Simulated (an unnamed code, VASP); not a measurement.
## One calculation of TaV, two programs

The input INCAR:

```
SYSTEM = TaV
PREC = Accurate ; ENCUT = 520
EDIFF = 1E-6 ; ISMEAR = -1
SIGMA = 0.08 ; LREAL = .False.
LASPH = .True. ; NELM = 100
ALGO = Normal ; ISIF = 2
LWAVE = .False. ; LCHARG = .True.
GGA = PE ; LELF = .True.
LVHAR = .True. ; NBANDS = 19
```

File KPOINTS:

```
regular mesh
0
Gamma
  12 12 8
  0 0 0
```

File POSCAR:

```
TaV
1.0
    1.6067000000     -2.3077750000      0.0000000000
    1.6067000000      2.3077750000      0.0000000000
    0.0000000000      0.0000000000      4.3413610000
Ta V
1 1
Direct
    0.0000000000      0.0000000000      0.0000000000
    0.5000000000      0.5000000000      0.5000000000
```

Input for the unnamed code:

```yaml
crystal:
  lattice:
    - [1.6067, -2.307775, 0.0]
    - [1.6067, 2.307775, 0.0]
    - [0.0, 0.0, 4.341361]
  atoms:
    - { symbol: Ta, position: [0.0, 0.0, 0.0] }
    - { symbol: V, position: [0.5, 0.5, 0.5] }
kpoints:
  mp_grid: { grid: [12, 12, 8] }
scf:
  occupations: { method: fermi_dirac, width: 0.08 }
  lower_state_search: "off"
hamiltonian:
  xc: pbe
  pseudopotentials: { kind: all_electron, lapw: { basis_error: 0.001 } }
output:
  forces: true
  stress: true
  eigenvalues: false
  populations: true
  dos: { projected: true, de: 0.1, e_range: [-8, 5] }
```

Alike in both runs: task single point; functional PBE; k mesh 12 × 12 × 8; occupations fermi-dirac, width 0.08 eV; no spin polarisation.

|  | VASP | unnamed code |
| --- | --- | --- |
| version | VASP 6.6.1 | unnamed code |
| potentials or method | VASP PAW PBE potentials, release 64 (Ta_pv, V_sv), cutoff 520 eV | all-electron LAPW, scalar-relativistic |

The unnamed code gave:

| Property | Result |
| --- | --- |
| pressure (GPa) | -0.4 |
| traceless stress, the component that is largest in VASP (GPa) | -0.27 |

Estimate VASP's values.

pressure (GPa): -0.2; traceless stress, the component that is largest in VASP (GPa): -0.28.

The unnamed code ran all-electron here, and VASP with PAW potentials.

Spin-orbit coupling is off throughout.

How long it took:

- unnamed code: 40 s of wall time on 1 thread of an Intel Xeon 6975P-C (Granite Rapids), started by `dft run input.yaml --threads 1 --pin off --max-ram 3072MiB --backend cpu --events-out ev --progress --plain --runs-dir out`.

Each time is that of a single run on a shared host, so it is rough. A time includes anything else that the run computed. The unnamed code was a development build. These times show the scale of the cost.
